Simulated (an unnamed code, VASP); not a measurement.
**One calculation of Cd3HgTe4, two programs**

File INCAR:

```
  PREC = Accurate
  ENCUT = 520
  EDIFF = 1E-6
  ISMEAR = 0
  SIGMA = 0.01
  LREAL = False
  LASPH = True
  NELM = 100
  ALGO = Normal
  ISIF = 2
  LWAVE = False
  LCHARG = False
  GGA = PE
  NBANDS = 46
```

Contents of KPOINTS:

```
regular mesh
0
Gamma
  4 4 4
```

POSCAR

```
Cd3HgTe4
1.0
   -3.3469014351      3.3469014351      6.6941786377
    3.3469014351     -3.3469014351      6.6941786377
    3.3469014351      3.3469014351     -6.6941786377
Cd Te Hg
3 4 1
Direct
    0.7500000000      0.2500000000      0.5000000000
    0.5000000000      0.5000000000      0.0000000000
    0.2500000000      0.7500000000      0.5000000000
    0.1254462199      0.6236375372      0.0000000000
    0.8745537801      0.8745537801      0.4981913173
    0.6236375372      0.1254462199      0.0000000000
    0.3763624628      0.3763624628      0.5018086827
    0.0000000000      0.0000000000      0.0000000000
```

Input for the unnamed code:

```yaml
crystal:
  lattice:
    - [-3.3469014351, 3.3469014351, 6.6941786377]
    - [3.3469014351, -3.3469014351, 6.6941786377]
    - [3.3469014351, 3.3469014351, -6.6941786377]
  atoms:
    - { symbol: Cd, position: [0.75, 0.25, 0.5] }
    - { symbol: Te, position: [0.1254462199, 0.6236375372, 0.0] }
    - { symbol: Cd, position: [0.5, 0.5, 0.0] }
    - { symbol: Te, position: [0.8745537801, 0.8745537801, 0.4981913173] }
    - { symbol: Cd, position: [0.25, 0.75, 0.5] }
    - { symbol: Te, position: [0.6236375372, 0.1254462199, 0.0] }
    - { symbol: Hg, position: [0.0, 0.0, 0.0] }
    - { symbol: Te, position: [0.3763624628, 0.3763624628, 0.5018086827] }
kpoints:
  mp_grid: { grid: [4, 4, 4] }
hamiltonian:
  xc: pbe
scf:
  occupations: { method: fixed }
  n_extra_bands: 6
output:
  forces: true
  stress: true
  eigenvalues: true
```

Alike in both runs: task single point; functional PBE; k mesh 4 × 4 × 4; no spin polarisation.

|  | VASP | unnamed code |
| --- | --- | --- |
| version | VASP 6.6.1 | unnamed code |
| potentials or method | VASP PAW PBE potentials, release 64 (Cd, Te, Hg) | plane waves, PAW |
| plane-wave cutoff (eV) | 520 | 420 |
| occupations | gaussian, width 0.01 eV | fixed |
| valence electrons in the cell | 72 | 144 |

|  | VASP | unnamed code | unnamed code less VASP |
| --- | --- | --- | --- |
| gap on the k mesh at the Fermi level (eV) | 0.12 | 0.12 | +0.004 |
| pressure (GPa) | -0.9 | -1.0 | -0.08 |

VASP's potentials hold 72 valence electrons a cell and the unnamed code's 144, so a difference there can come from the potentials and not from the codes.

Neither program's run includes spin-orbit coupling.

Time and hardware:

- unnamed code: 14 s of wall time on 2 threads of an Arm Neoverse V1, started by `dft run input.yaml --threads 2 --pin off --max-ram 3686MiB --backend cpu --events-out ev --progress --plain --runs-dir out`.

Each time is that of a single run on a shared host, so it is rough. A time includes anything else that the run computed. The unnamed code was a development build. These times show the scale of the cost.
